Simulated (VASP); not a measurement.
Input of a VASP 6.6.1 run:

Contents of POSCAR:

```
RaTe
1.0
    0.0000000000      4.0183807577      4.0183807577
    4.0183807577      0.0000000000      4.0183807577
    4.0183807577      4.0183807577      0.0000000000
Ra Te
1 1
Direct
    0.0000000000      0.0000000000      0.0000000000
    0.2500000000      0.2500000000      0.2500000000
```

INCAR.step1

```
SYSTEM = RaTe
ALGO = Normal
EDIFF = 1E-4
ENCUT = 520
GGA = PE
ISMEAR = 0
LASPH = .True.
LCHARG = .False.
LREAL = .False.
LWAVE = .True.
NBANDS = 15
NELM = 100
PREC = Accurate
SIGMA = 0.05
```

The input INCAR.step2:

```
SYSTEM = RaTe
ALGO = Normal
EDIFF = 1E-7
ENCUT = 520
ISIF = 2
ISMEAR = 0
ISTART = 1
LASPH = .True.
LCHARG = .False.
LMIXTAU = .True.
LREAL = .False.
LWAVE = .False.
METAGGA = R2SCAN
NBANDS = 15
NELM = 100
PREC = Accurate
SIGMA = 0.05
```

KPOINTS

```
k-points
0
Gamma
  6 6 6
  0 0 0
```

Potentials or basis: VASP PAW PBE potentials, release 64 (Ra_sv, Te).

The run is started by

```sh
$ cat potpaw_PBE.64/Ra_sv/POTCAR potpaw_PBE.64/Te/POTCAR > POTCAR
$ cp INCAR.step1 INCAR
$ mpirun -np 1 vasp_std > vasp.out
$ cp INCAR.step2 INCAR
$ mpirun -np 1 vasp_std > vasp.out
```

Q: Predict the band gap on the k mesh.

A: 2.46 eV (least direct gap 2.92 eV).

Q: Predict the pressure.

A: 0.0 GPa.

Caveat: the PAW data sets were made with another functional, which shifts forces and pressure a little; spin-orbit coupling is left out, which moves the levels of the heavy elements. A k mesh can miss the band edges.

Time and hardware: the r2SCAN single point behind this (2 atoms in its input) took 86 s of wall time on one MPI rank of Intel Xeon 6975P-C (Granite Rapids). The host was shared with other jobs.
